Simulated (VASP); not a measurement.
AgF:

```
Ag F
1.0
     2.97564    0.00000    0.00000
     0.00000    2.97564    0.00000
     0.00000    0.00000    2.97564
Ag F
1 1
Direct
  0.00000 0.00000 0.00000
  0.50000 0.50000 0.50000
```

Base run:

| Quantity | Value |
| --- | --- |
| Program | VASP 6.6.1 |
| Functional | PBE |
| Potentials or basis | VASP PAW PBE potentials, release 64 (Ag, F) |
| Cutoff | 600 eV |
| k mesh | 6 × 6 × 6 |
| Occupations | gaussian, width 0.05 eV |
| Spin | no spin polarisation |

Its results: band gap on the k mesh zero (bands 9 and 10 overlap by 0.57 eV); pressure 4.7 GPa.

Q: The run is repeated on the same cell with these changes: occupations from gaussian, width 0.05 eV to fermi-dirac, width 0.5 eV. What comes out?

A: Band gap on the k mesh zero (bands 9 and 10 overlap by 0.50 eV); pressure 5.3 GPa.

Caveats: the cell stands under pressure; the structure was generated, so it needn't be the stable form of AgF; so wide a smearing shifts energies and pressures (at least some runs); semilocal functionals underestimate gaps, and a narrow one can read as zero (at least some runs).

Run times: of two timed runs behind this (PBE single point; inputs of 2 atoms), the shorter needed 7.5 s of wall time and the longer 7.9 s, on one MPI rank of Intel Xeon (Emerald Rapids). Launch command: `mpirun -np 1 vasp_std > vasp.out`. The hosts were shared, so the times are rough.
